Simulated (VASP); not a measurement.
# KTaO3 (Pm-3m) in VASP: further runs, part 2 of 2

VASP 6.6.1.

### Step 3. Single point, PBE+D3(BJ)

File INCAR:

```
PREC = Accurate
ENCUT = 600
EDIFF = 1E-6
ISMEAR = 0
SIGMA = 0.01
LREAL = F
LASPH = T
NELM = 120
ALGO = Normal
ISIF = 2
LWAVE = F
LCHARG = F
GGA = PE
IVDW = 12
NBANDS = 27
GGA_COMPAT = F
```

File KPOINTS:

```
Automatic mesh
0
Gamma
  5 5 5
```

File POSCAR:

```
KTaO3
1.0
    3.9883000000      0.0000000000      0.0000000000
    0.0000000000      3.9883000000      0.0000000000
    0.0000000000      0.0000000000      3.9883000000
K Ta O
1 1 3
Direct
    0.5000000000      0.5000000000      0.5000000000
    0.0000000000      0.0000000000      0.0000000000
    0.5000000000      0.0000000000      0.0000000000
    0.0000000000      0.5000000000      0.0000000000
    0.0000000000      0.0000000000      0.5000000000
```

Potentials or basis: VASP PAW PBE potentials, release 64 (K_sv, Ta_pv, O).

On the command line:

```
> cat potpaw_PBE.64/K_sv/POTCAR potpaw_PBE.64/Ta_pv/POTCAR potpaw_PBE.64/O/POTCAR > POTCAR
> mpirun -np 1 vasp_std > vasp.out
```

OUTCAR:

```text
PREC = Accurate
   ENCUT = 600
   EDIFF = 1E-6
   ISMEAR = 0
   LREAL = F
   LASPH = T
   NELM = 120
   ISIF = 2
   GGA = PE
   IVDW = 12
 IVDW          = 12

 ion  position               nearest neighbor table
   1  0.500  0.500  0.500-   3 2.82   4 2.82   5 2.82   3 2.82   4 2.82   3 2.82   5 2.82   3 2.82
                             4 2.82   5 2.82   4 2.82   5 2.82   2 3.45   2 3.45   2 3.45   2 3.45
   2  0.000  0.000  0.000-   3 1.99   4 1.99   5 1.99   5 1.99   4 1.99   3 1.99   1 3.45   1 3.45
                             1 3.45   1 3.45   1 3.45   1 3.45   1 3.45   1 3.45
   3  0.500  0.000  0.000-   2 1.99   2 1.99   1 2.82   1 2.82   1 2.82   1 2.82
   4  0.000  0.500  0.000-   2 1.99   2 1.99   1 2.82   1 2.82   1 2.82   1 2.82
   5  0.000  0.000  0.500-   2 1.99   2 1.99   1 2.82   1 2.82   1 2.82   1 2.82

  LATTYP: Found a simple cubic cell.
 ALAT       =     3.9883000000

  Lattice vectors:

 A1 = (   3.9883000000,   0.0000000000,   0.0000000000)
 A2 = (   0.0000000000,   3.9883000000,   0.0000000000)
 A3 = (   0.0000000000,   0.0000000000,   3.9883000000)

Analysis of symmetry for initial positions (statically):
=====================================================================
 Subroutine PRICEL returns:
 Original cell was already a primitive cell.

 Routine SETGRP: Setting up the symmetry group for a
 simple cubic supercell.

 Subroutine GETGRP returns: Found 48 space group operations
 (whereof 48 operations were pure point group operations)
 out of a pool of 48 trial point group operations.

The static configuration has the point symmetry O_h .

Analysis of symmetry for dynamics (positions and initial velocities):
=====================================================================
 Subroutine PRICEL returns:
 Original cell was already a primitive cell.

 Routine SETGRP: Setting up the symmetry group for a
[... 115 lines left out ...]
   IMIX   =      4    mixing-type and parameters
     AMIX     =   0.40;   BMIX     =  1.00
     AMIX_MAG =   1.60;   BMIX_MAG =  1.00
  volume/ion in A,a.u.               =      12.69        85.62
  Fermi-wavevector in a.u.,A,eV,Ry     =   1.380008  2.607837 25.911228  1.904422
  Thomas-Fermi vector in A             =   2.504925
   LORBIT       =      0    0 simple, 1 ext, 2 COOP (PROOUT), +10 PAW based schemes
   GGA     = PE    functional components
   LHFCALC =     F    Hartree Fock is set to
   AEXX    =    0.0000 exact exchange contribution
   IVDW    =    12    specifies the selected vdW correction
   LEPSILON=     F    determine dielectric tensor
   LRPA    =     F    only Hartree local field effects (RPA)
 non-spin polarized calculation
 Gauss-broadening in eV      SIGMA  =   0.01
  energy-cutoff  :      600.00
  volume of cell :       63.44
 maximum number of plane-waves:      2139
 NGX is ok and might be reduce to    32

 number of electron      37.9999990 magnetization

 Free energy of the ion-electron system (eV)
  ---------------------------------------------------
  ext. energy  EPLUGINS =         0.00000000
  ---------------------------------------------------
  free energy    TOTEN  =       -41.03329101 eV

  energy without entropy =      -41.03329101  energy(sigma->0) =      -41.03329101

 E-fermi :   1.7737     XC(G=0): -10.8737

 val. band max:        1.6899003507   @ k =   0.4000   0.4000   0.4000
 cond. band min:       3.9747228389   @ k =   0.0000   0.0000   0.0000
 fundamental gap:      2.2848224882
 Fermi energy:         1.7736972792

 k-point     1 :       0.0000    0.0000    0.0000
  band No.  band energies     occupation
      1     -32.3275      2.00000
      2     -32.3275      2.00000
      3     -32.3275      2.00000
      4     -25.5202      2.00000
      5     -15.7501      2.00000
      6     -15.0433      2.00000
[... 289 lines left out ...]
     26      13.1187      0.00000
     27      13.6026      0.00000

------------------------ aborting loop because EDIFF is reached ----------------------------------------

 Edisp (eV)   -1.18069

 E8    (eV) :    -0.5261

  FORCE on cell =-STRESS in cart. coord.  units (eV):
  Direction    XX          YY          ZZ          XY          YZ          ZX
  --------------------------------------------------------------------------------------
  -------------------------------------------------------------------------------------
  Total       1.11921     1.11921     1.11921     0.00000     0.00000     0.00000
  in kB      28.26562    28.26562    28.26562     0.00000     0.00000     0.00000
  external pressure =       28.27 kB  Pullay stress =        0.00 kB

 VOLUME and BASIS-vectors are now :
 -----------------------------------------------------------------------------
  energy-cutoff  :      600.00
  volume of cell :       63.44
      direct lattice vectors                 reciprocal lattice vectors
     3.988300000  0.000000000  0.000000000     0.250733395  0.000000000  0.000000000
     0.000000000  3.988300000  0.000000000     0.000000000  0.250733395  0.000000000
     0.000000000  0.000000000  3.988300000     0.000000000  0.000000000  0.250733395

 POSITION                                       TOTAL-FORCE (eV/Angst)
 -----------------------------------------------------------------------------------
      1.99415      1.99415      1.99415         0.000000      0.000000      0.000000
      0.00000      0.00000      0.00000         0.000000      0.000000      0.000000
      1.99415      0.00000      0.00000         0.000000      0.000000      0.000000
      0.00000      1.99415      0.00000         0.000000      0.000000      0.000000
      0.00000      0.00000      1.99415         0.000000      0.000000      0.000000
 -----------------------------------------------------------------------------------
    total drift:                                0.000000      0.000000     -0.000000

  FREE ENERGIE OF THE ION-ELECTRON SYSTEM (eV)
  ---------------------------------------------------
  free  energy   TOTEN  =       -42.2139799384 eV

  energy  without entropy=      -42.2139799384  energy(sigma->0) =      -42.21397994
```

OSZICAR:

```text
N       E                     dE             d eps       ncg     rms          rms(c)
DAV:   1     0.349802896531E+03    0.34980E+03   -0.22132E+04   540   0.156E+03
DAV:   2    -0.287801117692E+02   -0.37858E+03   -0.36841E+03   647   0.432E+02
DAV:   3    -0.487980073696E+02   -0.20018E+02   -0.19928E+02   709   0.957E+01
DAV:   4    -0.495909497112E+02   -0.79294E+00   -0.79118E+00   936   0.117E+01
DAV:   5    -0.495959419244E+02   -0.49922E-02   -0.49918E-02   703   0.898E-01    0.340E+01
DAV:   6    -0.412534058471E+02    0.83425E+01   -0.34713E+01   623   0.397E+01    0.130E+01
DAV:   7    -0.410996133309E+02    0.15379E+00   -0.17891E+00   716   0.847E+00    0.924E+00
DAV:   8    -0.410547045852E+02    0.44909E-01   -0.39792E-01   641   0.532E+00    0.306E+00
DAV:   9    -0.410349662075E+02    0.19738E-01   -0.33577E-02   643   0.148E+00    0.514E-01
DAV:  10    -0.410332715042E+02    0.16947E-02   -0.14471E-02   727   0.774E-01    0.880E-02
DAV:  11    -0.410332576980E+02    0.13806E-04   -0.10340E-03   759   0.201E-01    0.320E-02
DAV:  12    -0.410332876564E+02   -0.29958E-04   -0.49888E-05   715   0.602E-02    0.990E-03
DAV:  13    -0.410332909788E+02   -0.33224E-05   -0.57655E-06   690   0.195E-02    0.458E-03
DAV:  14    -0.410332910073E+02   -0.28509E-07   -0.90817E-07   523   0.628E-03
   1 F= -.42213980E+02 E0= -.42213980E+02  d E =-.115285E-33
```

It took 17 s on 1 thread of Intel Xeon 8481C, shared host; peak memory 0.19 GiB.

Results:

```yaml
Free_energy: -42.2140 eV
Pressure: 2.8 GPa
Band_gap_on_the_k_mesh: 2.28 eV (least direct gap 2.79 eV)
Dispersion_energy_per_atom: -0.236 eV
```

Levels at points of the mesh, in eV from the valence-band top:
```
           k point  band 15  band 16  band 17  band 18  band 19  band 20  band 21  band 22  band 23  band 24
(0.00, 0.00, 0.00)    -0.95    -0.95    -0.51    -0.51    -0.51     2.28     2.28     2.28     6.74     6.87
```

Caveat: spin-orbit coupling is left out, which moves the levels of the heavy elements; an odd mesh through Γ misses points on the zone boundary, where band edges can lie.
